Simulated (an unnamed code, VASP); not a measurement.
# Two plane-wave programs on YN

```
Y N
1.0
     0.00000    2.41007    2.41007
     2.41007    0.00000    2.41007
     2.41007    2.41007    0.00000
Y N
1 1
Direct
  0.00000 0.00000 0.00000
  0.50000 0.50000 0.50000
```

Alike in both runs: functional LDA; k mesh 12 × 12 × 12; occupations gaussian, width 0.01 eV; no spin polarisation.

The unnamed code relaxed the structure, and its values are those at the end. VASP's run is a single point on that final structure, the one shown.

|  | VASP | unnamed code |
| --- | --- | --- |
| version | VASP 6.6.1 | unnamed code |
| potentials or method | VASP PAW LDA potentials, release 64 (Y_sv, N), cutoff 600 eV | scalar-relativistic, plane waves, PAW |
| valence electrons in the cell | 16 | 16 |

|  | VASP | unnamed code | unnamed code less VASP |
| --- | --- | --- | --- |
| gap on the k mesh at the Fermi level (eV) | 0.01 | 0.02 | +0.008 |
| least direct gap on the mesh (eV) | 0.36 | 0.37 | +0.011 |
| pressure (GPa) | 0.1 | 0.0 | -0.12 |

LDA's correlation is that of Perdew and Zunger in VASP and of Perdew and Wang (1992) in the unnamed code.

How long it took:

|  | unnamed code | VASP |
| --- | --- | --- |
| wall time | 4.5 s | not given |
| run on | 2 threads | 1 core |
| processor | AMD EPYC 7R13 (Zen 3) | Intel Xeon 8259CL |
| launch command | `dft run input.yaml --threads 2 --pin off --max-ram 22528MiB --backend cpu --events-out ev --progress --plain --runs-dir out` | `mpirun -np 1 vasp_std > vasp.out` |

Each time is that of a single run on a host shared with other jobs, which can slow it. The unnamed code's time covers its whole relaxation, of 8 steps. The unnamed code was a development build. These times show the scale of the cost.
